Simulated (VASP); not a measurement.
Write the native input for VASP 6.6.1 that does the following.

| Property | Result |
| --- | --- |
| Task | single point |
| Functional | PBE |
| Potentials or basis | VASP PAW PBE potentials, release 64 (K_sv, Li_sv) |
| Cutoff | 650 eV |
| k mesh | 3 × 3 × 1 |
| Occupations | gaussian, width 0.1 eV |
| Spin | no spin polarisation |
| Dipole correction | yes |
| Further INCAR settings | ALGO = Normal; EDIFF = 1e-06; NBANDS = 13; NELMDL = -8 |

The structure of KLi lies in POSCAR:

```
KLi
1.0
    5.9159923100      0.0000000000      0.0000000000
   -2.9579967700      5.1233999900      0.0000000000
    0.0000000000      0.0000000000     14.0000000000
K Li
1 1
Direct
    0.3333333300      0.6666666700      0.5000000000
    0.0000000000      0.0000000000      0.5000000000
```

The cell was generated, and may not be a known phase.

One way to write it, as run:

INCAR

```
ALGO = Normal
DIPOL = 0.5 0.5 0.500
EDIFF = 1E-6
ENCUT = 650
GGA = PE
GGA_COMPAT = False
IDIPOL = 3
ISIF = 2
ISMEAR = 0
LASPH = True
LCHARG = False
LDIPOL = True
LREAL = False
LWAVE = False
NBANDS = 13
NELM = 120
NELMDL = -8
PREC = Accurate
SIGMA = 0.1
```

KPOINTS

```
k-points
0
Gamma
  3 3 1
```

Potentials or basis: VASP PAW PBE potentials, release 64 (K_sv, Li_sv).

Run with:

```sh
$ cat potpaw_PBE.64/K_sv/POTCAR potpaw_PBE.64/Li_sv/POTCAR > POTCAR
$ mpirun -np 1 vasp_std > vasp.out
```

It gave:

```
Band gap on the k mesh : 0.57 eV
```

Wall time 35 s on 1 thread of Intel(R) Xeon(R) 6975P-C (Granite Rapids), on a shared host, peak memory 0.61 GiB.
